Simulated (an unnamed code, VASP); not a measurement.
This is a calculation of Ag2O for the unnamed code.

input.yaml

```yaml
crystal:
  lattice:
    - [4.8105332962, 0.0, 0.0]
    - [0.0, 4.8105332962, 0.0]
    - [0.0, 0.0, 4.8105332962]
  atoms:
    - { symbol: Ag, position: [0.75, 0.25, 0.75] }
    - { symbol: Ag, position: [0.75, 0.75, 0.25] }
    - { symbol: Ag, position: [0.25, 0.75, 0.75] }
    - { symbol: Ag, position: [0.25, 0.25, 0.25] }
    - { symbol: O, position: [0.5, 0.5, 0.5] }
    - { symbol: O, position: [0.0, 0.0, 0.0] }
hamiltonian:
  xc: pbe
  pseudopotentials: { kind: paw }
kpoints:
  mp_grid: { grid: [6, 6, 6] }
scf:
  occupations: { method: fermi_dirac, width: 0.05 }
output:
  forces: true
  stress: true
  eigenvalues: true
```

Potentials or basis: unnamed-code PAW.

The run is started by

```console
$ dft run input.yaml --threads 2 --pin off --max-ram 5120MiB --backend cpu --events-out ev --progress --plain --runs-dir out
```

Translate it to VASP 6.6.1. Potentials there: VASP PAW PBE potentials, release 64 (Ag, O).

As run (the cutoff follows the program's own potentials):

INCAR

```
  ALGO = Normal
  EDIFF = 1E-6
  ENCUT = 600
  GGA = PE
  GGA_COMPAT = False
  ISIF = 2
  ISMEAR = -1
  LASPH = True
  LCHARG = False
  LREAL = False
  LWAVE = False
  NBANDS = 37
  NELM = 120
  PREC = Accurate
  SIGMA = 0.05
```

KPOINTS

```
k-points
0
Gamma
  6 6 6
```

Contents of POSCAR:

```
Ag2O
1.0
    4.8105332962      0.0000000000      0.0000000000
    0.0000000000      4.8105332962      0.0000000000
    0.0000000000      0.0000000000      4.8105332962
Ag O
4 2
Direct
    0.7500000000      0.2500000000      0.7500000000
    0.7500000000      0.7500000000      0.2500000000
    0.2500000000      0.7500000000      0.7500000000
    0.2500000000      0.2500000000      0.2500000000
    0.5000000000      0.5000000000      0.5000000000
    0.0000000000      0.0000000000      0.0000000000
```

Potentials or basis: VASP PAW PBE potentials, release 64 (Ag, O).

The run is started by

```console
$ cat potpaw_PBE.64/Ag/POTCAR potpaw_PBE.64/O/POTCAR > POTCAR
$ mpirun -np 1 vasp_std > vasp.out
```

Both were run:

|  | VASP | unnamed code | unnamed code less VASP |
| --- | --- | --- | --- |
| gap on the k mesh at the Fermi level (eV) | none | none | - |
| pressure (GPa) | -0.1 | 0.1 | +0.15 |

A gap of «none» marks a metal or a gap that the smearing closes. The functional is the same, so the differences come from potentials, cutoffs and numerics. VASP's potentials hold 56 valence electrons a cell and the unnamed code's 88, so a difference there can come from the potentials and not from the codes.

Time and hardware:

|  | unnamed code | VASP |
| --- | --- | --- |
| wall time | 3.1 s | not given |
| run on | 2 threads | 1 core |
| processor | Arm Neoverse V1 | Intel Xeon 8259CL |
| launch command | `dft run input.yaml --threads 2 --pin off --max-ram 5120MiB --backend cpu --events-out ev --progress --plain --runs-dir out` | `mpirun -np 1 vasp_std > vasp.out` |

Each run was timed once on a host shared with other jobs, which can slow it. A run may also have computed things that aren't shown. The unnamed code was a development build. These times show the scale of the cost.
